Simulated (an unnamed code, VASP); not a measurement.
Two plane-wave programs on HfHgF

INCAR

```
PREC = Accurate ; ENCUT = 600
EDIFF = 1E-6 ; ISMEAR = 0
SIGMA = 0.1 ; LREAL = F
LASPH = T ; NELM = 100
ALGO = Normal ; ISIF = 3
LWAVE = F ; LCHARG = F
GGA = PE ; IBRION = 2
NSW = 100 ; EDIFFG = -0.01
```

KPOINTS

```
regular mesh
0
Gamma
  12 12 16
```

File POSCAR:

```
HfHgF
1.0
    4.8185868086      0.0000000000      0.0000000000
   -2.4092934043      4.1730185866      0.0000000000
    0.0000000000      0.0000000000      3.0459788523
Hf Hg F
1 1 1
Direct
    0.6666666667      0.3333333333      0.5000000000
    0.3333333333      0.6666666667      0.5000000000
    0.0000000000      0.0000000000      0.0000000000
```

Input for the unnamed code:

```yaml
crystal:
  lattice:
    - [4.8185868086, 0.0, 0.0]
    - [-2.4092934043, 4.1730185866, 0.0]
    - [0.0, 0.0, 3.0459788523]
  atoms:
    - { symbol: Hf, position: [0.6666666667, 0.3333333333, 0.5] }
    - { symbol: Hg, position: [0.3333333333, 0.6666666667, 0.5] }
    - { symbol: F, position: [0.0, 0.0, 0.0] }
basis:
  ecutwfc: 420
kpoints:
  mp_grid: { grid: [12, 12, 16] }
hamiltonian:
  xc: pbe
scf:
  occupations: { method: gaussian, width: 0.1 }
output:
  forces: true
  stress: true
  eigenvalues: true
relax:
  adjacent_minimum: "off"
  f_tol: 0.01
  max_steps: 80
  cell: { stress_tol: 0.05 }
```

Change from the starting cell: species swapped into the BaAlSi type (P-6m2, No. 187).

Alike in both runs: task relaxation of cell and atoms; functional PBE; k mesh 12 × 12 × 16; occupations gaussian, width 0.1 eV; no spin polarisation.

|  | VASP | unnamed code |
| --- | --- | --- |
| version | VASP 6.6.1 | unnamed code |
| potentials or method | VASP PAW PBE potentials, release 64 (Hf_pv, Hg, F) | scalar-relativistic, plane waves, PAW |
| plane-wave cutoff (eV) | 600 | 420 |
| valence electrons in the cell | 29 | 53 |

|  | VASP | unnamed code | unnamed code less VASP |
| --- | --- | --- | --- |
| gap on the k mesh at the Fermi level, each at its own relaxed structure (eV) | none | none | - |
| relaxed volume (Å³/atom) | 20.34 | 20.42 | +0.087 |
| relaxed length of the cell vector where the two differ most in proportion (Å) | 4.813 | 4.823 | +0.0099 |

A gap of «none» marks a metal or a gap that the smearing closes. VASP's potentials hold 29 valence electrons a cell and the unnamed code's 53, so a difference there can come from the potentials and not from the codes.

Neither program's run includes spin-orbit coupling.

Cost of the runs:

- unnamed code: 250 s of wall time on 1 thread of an Arm Neoverse N1, started by `dft run input.yaml --threads 1 --pin off --max-ram 2048MiB --backend cpu --events-out ev --progress --plain --runs-dir out`.

Each time is that of a single run on a host shared with other jobs, which can slow it. The unnamed code's time covers its whole relaxation, of 4 steps. The unnamed code was a development build. These times show the scale of the cost.
